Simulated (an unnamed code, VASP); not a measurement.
Two plane-wave programs on GaSb

File INCAR:

```
ALGO     = Normal         # electronic algorithm
EDIFF    = 1E-6           # SCF threshold, eV
ENCUT    = 520            # plane-wave cutoff, eV
GGA      = PE             # functional
ISIF     = 2              # what is computed and relaxed
ISMEAR   = -1             # smearing method
LASPH    = True           # aspherical terms in the spheres
LCHARG   = False          # write CHGCAR
LREAL    = False          # projectors in reciprocal space
LWAVE    = False          # write WAVECAR
NBANDS   = 16             # bands
NELM     = 60             # most SCF steps
PREC     = Accurate       # precision mode
SIGMA    = 0.02           # smearing width, eV
```

File KPOINTS:

```
k-points
0
Gamma
  8 8 8
```

Contents of POSCAR:

```
GaSb
1.0
   -0.0306587880      3.0658787979      3.0658787979
    3.0658787979     -0.0306587880      3.0658787979
    3.0658787979      3.0658787979     -0.0306587880
Ga Sb
1 1
Direct
   -0.0006560589     -0.0006560589     -0.0006560589
    0.2506560589      0.2506560589      0.2506560589
```

Input for the unnamed code:

```yaml
crystal:
  lattice:
    - [-0.030658788, 3.0658787979, 3.0658787979]
    - [3.0658787979, -0.030658788, 3.0658787979]
    - [3.0658787979, 3.0658787979, -0.030658788]
  atoms:
    - { symbol: Ga, position: [-0.0006560589, -0.0006560589, -0.0006560589] }
    - { symbol: Sb, position: [0.2506560589, 0.2506560589, 0.2506560589] }
kpoints:
  mp_grid: { grid: [8, 8, 8] }
  band_path:
    path:
      - [0.0, 0.0, 0.0]
      - [-0.5, -0.5, 0.0]
      - [-0.375, -0.375, 0.25]
      - [-0.375, 0.0, 0.375]
      - [0.0, 0.0, 0.5]
      - [-0.5, -0.25, 0.25]
      - [-0.010417, 0.0, 0.010417]
    npoints: 1
hamiltonian:
  xc: pbe
scf:
  occupations: { method: fermi_dirac, width: 0.02 }
  n_extra_bands: 4
output:
  forces: true
  stress: true
  eigenvalues: true
  write_density: true
  write_potential: true
  elf: true
  volumetric_format: npy
```

Change from the starting cell: epitaxial_111 strain +1.0%.

Alike in both runs: task single point; functional PBE; k mesh 8 × 8 × 8; occupations fermi-dirac, width 0.02 eV; no spin polarisation.

|  | VASP | unnamed code |
| --- | --- | --- |
| version | VASP 6.6.1 | unnamed code |
| potentials or method | VASP PAW PBE potentials, release 64 (Ga_d, Sb) | plane waves, PAW |
| plane-wave cutoff (eV) | 520 | 420 |
| valence electrons in the cell | 18 | 28 |

|  | VASP | unnamed code | unnamed code less VASP |
| --- | --- | --- | --- |
| pressure (GPa) | 1.3 | 1.2 | -0.06 |
| traceless stress, the component that is largest in VASP (GPa) | 0.38 | 0.38 | 0.000 |
| rms of the force components (eV/Å) | 0.014 | 0.013 | -0.0005 |

Atom by atom the forces differ by 0.000 eV/Å (rms over components). VASP's potentials hold 18 valence electrons a cell and the unnamed code's 28, so a difference there can come from the potentials and not from the codes.

Neither program's run includes spin-orbit coupling.

Time and hardware:

- unnamed code: 2.7 s of wall time on 2 threads of an AMD EPYC 7R13 (Zen 3), started by `dft run input.yaml --threads 2 --pin off --max-ram 29491MiB --backend cpu --events-out ev --progress --plain --runs-dir out`.

Each run was timed once on a host shared with other jobs, which can slow it. A time includes anything else that the run computed. The unnamed code was a development build.
